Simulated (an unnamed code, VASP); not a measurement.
**BaMo in VASP and in the unnamed code**

```
Ba Mo
1.0
     2.78478   -6.36798    0.00000
     2.78478    6.36798    0.00000
     0.00000    0.00000    3.61793
Ba Mo
2 2
Direct
  0.86577 0.13423 0.75000
  0.13423 0.86577 0.25000
  0.56104 0.43896 0.75000
  0.43896 0.56104 0.25000
```

Alike in both runs: functional PBE; k mesh 4 × 4 × 4; occupations gaussian, width 0.1 eV; no spin polarisation.

The unnamed code relaxed the structure, and its values are those at the end. VASP's run is a single point on that final structure, the one shown.

|  | VASP | unnamed code |
| --- | --- | --- |
| version | VASP 6.6.1 | unnamed code |
| potentials or method | VASP PAW PBE potentials, release 64 (Ba_sv, Mo_sv) | scalar-relativistic, plane waves, PAW |
| plane-wave cutoff (eV) | 520 | 420 |
| valence electrons in the cell | 48 | 48 |

The unnamed code gave:

```
gap on the k mesh at the Fermi level (eV) : none
pressure (GPa)                            : 0.0
rms of the force components (eV/Å)        : 0.011
```

Q: What did VASP give for the same quantities?

A: gap on the k mesh at the Fermi level (eV): none; pressure (GPa): 0.7; rms of the force components (eV/Å): 0.038.

A gap of «none» marks a metal or a gap that the smearing closes.

The k mesh is coarse, so the values compare programs but aren't converged. Neither program's run includes spin-orbit coupling.

Cost of the runs:

|  | VASP | unnamed code |
| --- | --- | --- |
| wall time | not given | 72 s |
| run on | 1 core | 1 thread |
| processor | Intel Xeon 8259CL | Intel Xeon Platinum 8375C (Ice Lake) |
| launch command | `mpirun -np 1 vasp_std > vasp.out` | `dft run input.yaml --threads 1 --pin off --max-ram 2560MiB --backend cpu --events-out ev --progress --plain --runs-dir out` |

Each run was timed once on a host shared with other jobs, which can slow it. The unnamed code's time covers its whole relaxation, of 15 steps. The unnamed code was a development build. These times show the scale of the cost.
